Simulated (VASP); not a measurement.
# Na (Fd-3m) in VASP: further runs, part 2 of 2

VASP 6.6.1.

**4. Electric field gradients, PBE (55.41 Å³/atom)**

This run uses another cell than the first one, of 55.41 Å³/atom.

INCAR reads:

```
SYSTEM = Na
  PREC = Accurate
  ENCUT = 520
  EDIFF = 1E-8
  ISMEAR = -1
  SIGMA = 0.03
  LREAL = .False.
  LASPH = .True.
  NELM = 60
  ALGO = Normal
  ISIF = 2
  LWAVE = .False.
  LCHARG = .False.
  GGA = PE
  LEFG = .True.
  NBANDS = 14
```

KPOINTS reads:

```
Automatic mesh
0
Gamma
  10 10 10
  0 0 0
```

POSCAR reads:

```
Na
1.0
    0.0000000000      3.8124575158      3.8124575158
    3.8124575158      0.0000000000      3.8124575158
    3.8124575158      3.8124575158      0.0000000000
Na
2
Direct
    0.0000000000      0.0000000000      0.0000000000
    0.2500000000      0.2500000000      0.2500000000
```

Potentials or basis: VASP PAW PBE potentials, release 64 (Na_pv).

Command:

```console
cat potpaw_PBE.64/Na_pv/POTCAR > POTCAR
mpirun -np 1 vasp_std > vasp.out
```

OUTCAR:

```text
SYSTEM = Na
   PREC = Accurate
   ENCUT = 520
   EDIFF = 1E-8
   ISMEAR = -1
   LREAL = .False.
   LASPH = .True.
   NELM = 60
   ISIF = 2
   GGA = PE

 ion  position               nearest neighbor table
   1  0.000  0.000  0.000-
   2  0.250  0.250  0.250-

  LATTYP: Found a face centered cubic cell.
 ALAT       =     7.6249150316

  Lattice vectors:

 A1 = (   0.0000000000,   3.8124575158,   3.8124575158)
 A2 = (   3.8124575158,   0.0000000000,   3.8124575158)
 A3 = (   3.8124575158,   3.8124575158,   0.0000000000)

[... 618 lines left out ...]
  FREE ENERGIE OF THE ION-ELECTRON SYSTEM (eV)
  ---------------------------------------------------
  free  energy   TOTEN  =        -1.9496679272 eV

  energy  without entropy=       -1.9470150178  energy(sigma->0) =       -1.94834147

 Electric field gradients (V/A^2)
---------------------------------------------------------------------
 ion       V_xx      V_yy      V_zz      V_xy      V_xz      V_yz
---------------------------------------------------------------------
   1      -0.000    -0.000    -0.000    -0.004    -0.004    -0.004
   2      -0.000    -0.000    -0.000    -0.004    -0.004    -0.004
---------------------------------------------------------------------

 Electric field gradients after diagonalization (V/A^2)
 (convention: |V_zz| > |V_xx| > |V_yy|)
----------------------------------------------------------------------
 ion       V_xx      V_yy      V_zz     asymmetry (V_yy - V_xx)/ V_zz
----------------------------------------------------------------------
   1       0.004     0.004    -0.008       0.000
   2       0.004     0.004    -0.008       0.000
----------------------------------------------------------------------

           NMR quadrupolar parameters

 Cq : quadrupolar parameter    Cq=e*Q*V_zz/h
 eta: asymmetry parameters     (V_yy - V_xx)/ V_zz
 Q  : nuclear electric quadrupole moment in mb (millibarn)
----------------------------------------------------------------------
 ion       Cq(MHz)       eta       Q (mb)
----------------------------------------------------------------------
   1      -0.000       0.000       1.000
   2      -0.000       0.000       1.000
----------------------------------------------------------------------
```

OSZICAR:

```text
N       E                     dE             d eps       ncg     rms          rms(c)
DAV:   1     0.913081150347E+02    0.91308E+02   -0.73373E+03  1356   0.852E+02
DAV:   2     0.169366464973E+01   -0.89614E+02   -0.89023E+02  1352   0.247E+02
DAV:   3    -0.189351698294E+01   -0.35872E+01   -0.35839E+01  1754   0.606E+01
DAV:   4    -0.195039118619E+01   -0.56874E-01   -0.56872E-01  1442   0.799E+00
DAV:   5    -0.195187883877E+01   -0.14877E-02   -0.14876E-02  1724   0.136E+00    0.174E-01
DAV:   6    -0.195062277509E+01    0.12561E-02   -0.10863E-03  1670   0.345E-01    0.115E-01
DAV:   7    -0.194966818843E+01    0.95459E-03   -0.20169E-03  1738   0.348E-01    0.193E-02
DAV:   8    -0.194966736425E+01    0.82418E-06   -0.20821E-04  1658   0.203E-01    0.650E-03
DAV:   9    -0.194966641895E+01    0.94530E-06   -0.80695E-06  1772   0.444E-02    0.262E-03
DAV:  10    -0.194966802828E+01   -0.16093E-05   -0.18469E-06  1460   0.836E-03    0.722E-04
DAV:  11    -0.194966797489E+01    0.53385E-07   -0.68106E-08  1580   0.371E-03    0.399E-04
DAV:  12    -0.194966792696E+01    0.47934E-07   -0.11574E-08  1544   0.108E-03    0.382E-05
DAV:  13    -0.194966792718E+01   -0.21896E-09   -0.18565E-10   790   0.117E-04
   1 F= -.19496679E+01 E0= -.19483415E+01  d E =-.265291E-02
```

stdout:

```text
POSCAR found type information on POSCAR Na
 POSCAR found :  1 types and       2 ions
 scaLAPACK will be used
 LDA part: xc-table for (Slater+PW92), standard interpolation
 POSCAR, INCAR and KPOINTS ok, starting setup
 FFT: planning ... GRIDC
 FFT: planning ... GRID_SOFT
 FFT: planning ... GRID
 WAVECAR not read
 entering main loop
ion   1

ion   2
```

Wall time 52 s (1 thread of Intel Xeon 8481C, shared host); peak memory 0.25 GiB.

What came out:

| Property | Result |
| --- | --- |
| Free energy | -1.9497 eV |
| Pressure | -0.1 GPa |
| Band gap on the k mesh | zero (bands 7 and 8 overlap by 0.63 eV) |
| Largest electric field gradient by atom | under 0.05 V/Å² on every atom |

Levels at points of the mesh, in eV from the Fermi level:
| k point | band 4 | band 5 | band 6 | band 7 | band 8 | band 9 | band 10 | band 11 |
| --- | --- | --- | --- | --- | --- | --- | --- | --- |
| (0.00, 0.00, 0.00) | -25.38 | -25.38 | -25.38 | -2.51 | 4.53 | 4.53 | 4.53 | 4.86 |
| (0.50, 0.00, 0.00) | -25.38 | -25.38 | -25.38 | -0.82 | -0.28 | 3.80 | 3.80 | 4.58 |
| (0.50, 0.50, 0.00) | -25.40 | -25.38 | -25.38 | 0.04 | 0.04 | 2.37 | 2.37 | 3.00 |

**5. Electric field gradients, PBE (51.09 Å³/atom)**

This run uses another cell than the first one, of 51.09 Å³/atom.

INCAR reads:

```
ALGO = Normal
EDIFF = 1E-8
ENCUT = 520
GGA = PE
ISIF = 2
ISMEAR = -1
LASPH = T
LCHARG = F
LEFG = T
LREAL = F
LWAVE = F
NBANDS = 14
NELM = 80
PREC = Accurate
SIGMA = 0.03
```

KPOINTS reads:

```
k-points
0
Gamma
  10 10 10
```

POSCAR reads:

```
Na
1.0
    0.0000000000      3.7107174696      3.7107174696
    3.7107174696      0.0000000000      3.7107174696
    3.7107174696      3.7107174696      0.0000000000
Na
2
Direct
    0.0000000000      0.0000000000      0.0000000000
    0.2500000000      0.2500000000      0.2500000000
```

Potentials or basis: VASP PAW PBE potentials, release 64 (Na_pv).

Command:

```console
cat potpaw_PBE.64/Na_pv/POTCAR > POTCAR
mpirun -np 1 vasp_std > vasp.out
```

OUTCAR:

```text
EDIFF = 1E-8
   ENCUT = 520
   GGA = PE
   ISIF = 2
   ISMEAR = -1
   LASPH = T
   LREAL = F
   NELM = 80
   PREC = Accurate

 ion  position               nearest neighbor table
   1  0.000  0.000  0.000-
   2  0.250  0.250  0.250-

  LATTYP: Found a face centered cubic cell.
 ALAT       =     7.4214349392

  Lattice vectors:

 A1 = (   0.0000000000,   3.7107174696,   3.7107174696)
 A2 = (   3.7107174696,   0.0000000000,   3.7107174696)
 A3 = (   3.7107174696,   3.7107174696,   0.0000000000)

Analysis of symmetry for initial positions (statically):
[... 620 lines left out ...]

  energy  without entropy=       -1.9429092544  energy(sigma->0) =       -1.94433962

 Electric field gradients (V/A^2)
---------------------------------------------------------------------
 ion       V_xx      V_yy      V_zz      V_xy      V_xz      V_yz
---------------------------------------------------------------------
   1      -0.000     0.000     0.000    -0.000    -0.000    -0.000
   2      -0.000     0.000     0.000    -0.000    -0.000    -0.000
---------------------------------------------------------------------

 Electric field gradients after diagonalization (V/A^2)
 (convention: |V_zz| > |V_xx| > |V_yy|)
----------------------------------------------------------------------
 ion       V_xx      V_yy      V_zz     asymmetry (V_yy - V_xx)/ V_zz
----------------------------------------------------------------------
   1       0.000     0.000    -0.001       0.000
   2       0.000     0.000    -0.001       0.000
----------------------------------------------------------------------

           NMR quadrupolar parameters

 Cq : quadrupolar parameter    Cq=e*Q*V_zz/h
 eta: asymmetry parameters     (V_yy - V_xx)/ V_zz
 Q  : nuclear electric quadrupole moment in mb (millibarn)
----------------------------------------------------------------------
 ion       Cq(MHz)       eta       Q (mb)
----------------------------------------------------------------------
   1      -0.000       0.000       1.000
   2      -0.000       0.000       1.000
----------------------------------------------------------------------
```

OSZICAR:

```text
N       E                     dE             d eps       ncg     rms          rms(c)
DAV:   1     0.959453966883E+02    0.95945E+02   -0.74060E+03  1332   0.863E+02
DAV:   2     0.186277119979E+01   -0.94083E+02   -0.93438E+02  1364   0.257E+02
DAV:   3    -0.188894626890E+01   -0.37517E+01   -0.37489E+01  1688   0.616E+01
DAV:   4    -0.194766374105E+01   -0.58717E-01   -0.58715E-01  1472   0.816E+00
DAV:   5    -0.194917284412E+01   -0.15091E-02   -0.15091E-02  1700   0.135E+00    0.192E-01
DAV:   6    -0.194723884605E+01    0.19340E-02   -0.12069E-03  1728   0.366E-01    0.126E-01
DAV:   7    -0.194577228363E+01    0.14666E-02   -0.21979E-03  1774   0.368E-01    0.204E-02
DAV:   8    -0.194576892404E+01    0.33596E-05   -0.21581E-04  1652   0.205E-01    0.563E-03
DAV:   9    -0.194576875749E+01    0.16655E-06   -0.57845E-06  1738   0.362E-02    0.252E-03
DAV:  10    -0.194577011833E+01   -0.13608E-05   -0.12526E-06  1502   0.687E-03    0.599E-04
DAV:  11    -0.194577005626E+01    0.62077E-07   -0.30610E-08  1526   0.234E-03    0.328E-04
DAV:  12    -0.194576999143E+01    0.64826E-07   -0.66065E-09  1580   0.701E-04    0.338E-05
DAV:  13    -0.194576999138E+01    0.46157E-10   -0.10502E-10   814   0.775E-05
   1 F= -.19457700E+01 E0= -.19443396E+01  d E =-.286074E-02
```

Wall time 60 s (1 thread of Intel Xeon (Emerald Rapids), shared host); peak memory 0.24 GiB.

What came out:

```
Free energy                             : -1.9458 eV
Pressure                                : 0.2 GPa
Band gap on the k mesh                  : zero (bands 7 and 8 overlap by 0.74 eV)
Largest electric field gradient by atom : under 0.05 V/Å² on every atom
```

**6. The runs side by side**

```tsv
cell	gap on the mesh (eV)	pressure (GPa)
a = 5.320 Å, angles 60.0°, 2 atoms	none	0.1
a = 5.356 Å, angles 60.0°, 2 atoms	none	0.0
a = 5.392 Å, angles 60.0°, 2 atoms	none	-0.1
a = 5.248 Å, angles 60.0°, 2 atoms	none	0.2
```

Alike in all rows: task electric field gradients; level PBE; potentials or basis VASP PAW PBE potentials, release 64 (Na_pv); no spin polarisation; k mesh 10 × 10 × 10; cutoff (eV) 520; smearing fermi-dirac 0.03 eV.

Total energies depend on the potentials used, so only differences within one code and one set of settings carry meaning.
